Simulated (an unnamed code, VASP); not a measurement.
## One calculation of Fe, two programs

```
CELL_PARAMETERS angstrom
0.00000 1.70970 1.70970
1.70970 0.00000 1.70970
1.70970 1.70970 0.00000
ATOMIC_POSITIONS crystal
Fe 0.00000 0.00000 0.00000
```

Alike in both runs: task single point; functional LDA; k mesh 18 × 18 × 18; occupations fermi-dirac, width 0.1 eV; no spin polarisation.

|  | VASP | unnamed code |
| --- | --- | --- |
| version | VASP 6.6.1 | unnamed code |
| potentials or method | VASP PAW LDA potentials, release 64 (Fe), cutoff 520 eV | plane waves (420 eV) with PAW, scalar-relativistic |
| valence electrons in the cell | 8 | 16 |

|  | VASP | unnamed code | unnamed code less VASP |
| --- | --- | --- | --- |
| pressure (GPa) | -12.4 | -12.2 | +0.19 |

LDA's correlation is that of Perdew and Zunger in VASP and of Perdew and Wang (1992) in the unnamed code. VASP's potentials hold 8 valence electrons a cell and the unnamed code's 16, so a difference there can come from the potentials and not from the codes.

Time and hardware:

|  | VASP | unnamed code |
| --- | --- | --- |
| wall time | not given | 0.76 s |
| run on | 1 core | 2 threads |
| processor | AMD EPYC 7R13 | Arm Neoverse V2 |
| launch command | `mpirun -np 1 vasp_std > vasp.out` | not recorded |

Each run was timed once on a host shared with other jobs, which can slow it. A time includes anything else that the run computed. The unnamed code was a development build.
